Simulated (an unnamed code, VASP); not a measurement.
# NaH in VASP and in the unnamed code

File INCAR:

```
SYSTEM = NaH
PREC = Accurate ; ENCUT = 1130
EDIFF = 1E-7 ; ISMEAR = 0
SIGMA = 0.1 ; LREAL = .FALSE.
LASPH = .TRUE. ; NELM = 120
ALGO = Normal ; ISIF = 3
LWAVE = .FALSE. ; LCHARG = .FALSE.
GGA = PE ; IBRION = 2
NSW = 90 ; EDIFFG = -0.04
GGA_COMPAT = .FALSE. ; NELMIN = 4
```

KPOINTS

```
Automatic mesh
0
G
  6 6 6
  0 0 0
```

The input POSCAR:

```
NaH
1.0
    2.8088342500      0.0000000000      0.0000000000
   -1.4044171200      2.4325218100      0.0000000000
    0.0000000000      0.0000000000      2.7345897400
Na H
1 1
Direct
    0.3333333300      0.6666666700      0.5000000000
    0.6666666700      0.3333333300      0.0000000000
```

Input for the unnamed code:

```yaml
crystal:
  lattice:
    - [2.80883425, 0.0, 0.0]
    - [-1.40441712, 2.43252181, 0.0]
    - [0.0, 0.0, 2.73458974]
  atoms:
    - { symbol: Na, position: [0.33333333, 0.66666667, 0.5] }
    - { symbol: H, position: [0.66666667, 0.33333333, 0.0] }
basis:
  ecutwfc: 420
kpoints:
  mp_grid: { grid: [6, 6, 6] }
hamiltonian:
  xc: pbe
scf:
  occupations: { method: gaussian, width: 0.1 }
  lower_state_search: "off"
output:
  forces: true
  stress: true
  eigenvalues: true
relax:
  adjacent_minimum: "off"
  f_tol: 0.04
  max_steps: 70
  cell: { stress_tol: 0.4 }
```

Alike in both runs: task relaxation of cell and atoms; functional PBE; k mesh 6 × 6 × 6; occupations gaussian, width 0.1 eV; no spin polarisation.

|  | VASP | unnamed code |
| --- | --- | --- |
| version | VASP 6.6.1 | unnamed code |
| potentials or method | VASP PAW PBE potentials, release 64 (Na_sv, H), cutoff 1130 eV | scalar-relativistic, plane waves, PAW |
| valence electrons in the cell | 10 | 10 |

VASP gave:

| Item | Value |
| --- | --- |
| gap on the k mesh at the Fermi level, each at its own relaxed structure (eV) | 2.32 |
| relaxed volume (Å³/atom) | 14.22 |
| relaxed length of the cell vector where the two differ most in proportion (Å) | 3.015 |

**Question.** Estimate the unnamed code's values.

**Answer.** gap on the k mesh at the Fermi level, each at its own relaxed structure (eV): 2.31; relaxed volume (Å³/atom): 14.34; relaxed length of the cell vector where the two differ most in proportion (Å): 3.025.

The k mesh is coarse, so the values compare programs but aren't converged. Noted on VASP's run: the volume moved by over 15 %.

Time and hardware:

- unnamed code: 7.8 s of wall time on 1 thread of an Arm Neoverse V1, started by `dft run input.yaml --threads 1 --pin off --max-ram 2560MiB --backend cpu --events-out ev --progress --plain --runs-dir out`.

Each time is that of a single run on a shared host, so it is rough. The unnamed code's time covers its whole relaxation, of 9 steps. The unnamed code was a development build. These times show the scale of the cost.
